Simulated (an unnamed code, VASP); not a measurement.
## Sc: VASP beside the unnamed code

```xyz
1
Lattice="0.0000 2.2497 2.2497 2.2497 0.0000 2.2497 2.2497 2.2497 0.0000" Properties=species:S:1:pos:R:3 pbc="T T T"
Sc    0.0000    0.0000    0.0000
```

Alike in both runs: task single point; functional PBE; k mesh 13 × 13 × 13; occupations fermi-dirac, width 0.1 eV; no spin polarisation.

|  | VASP | unnamed code |
| --- | --- | --- |
| version | VASP 6.6.1 | unnamed code |
| potentials or method | VASP PAW PBE potentials, release 64 (Sc_sv) | plane waves (420 eV) with PAW, scalar-relativistic |
| plane-wave cutoff (eV) | 500 | 420 |
| valence electrons in the cell | 11 | 11 |

|  | VASP | unnamed code | unnamed code less VASP |
| --- | --- | --- | --- |
| pressure (GPa) | 4.9 | 4.9 | -0.02 |

With one functional, cell and mesh, what is left measures potentials, basis and numerics.

Run times:

- unnamed code: 2.1 s of wall time on 1 thread of an Intel Xeon Platinum 8259CL (Skylake/Cascade Lake), started by `dft run input.yaml --threads 1 --pin off --max-ram 3584MiB --backend cpu --events-out ev --progress --plain --runs-dir out`.

Each time is that of a single run on a shared host, so it is rough. A time includes anything else that the run computed. The unnamed code was a development build. These times show the scale of the cost.
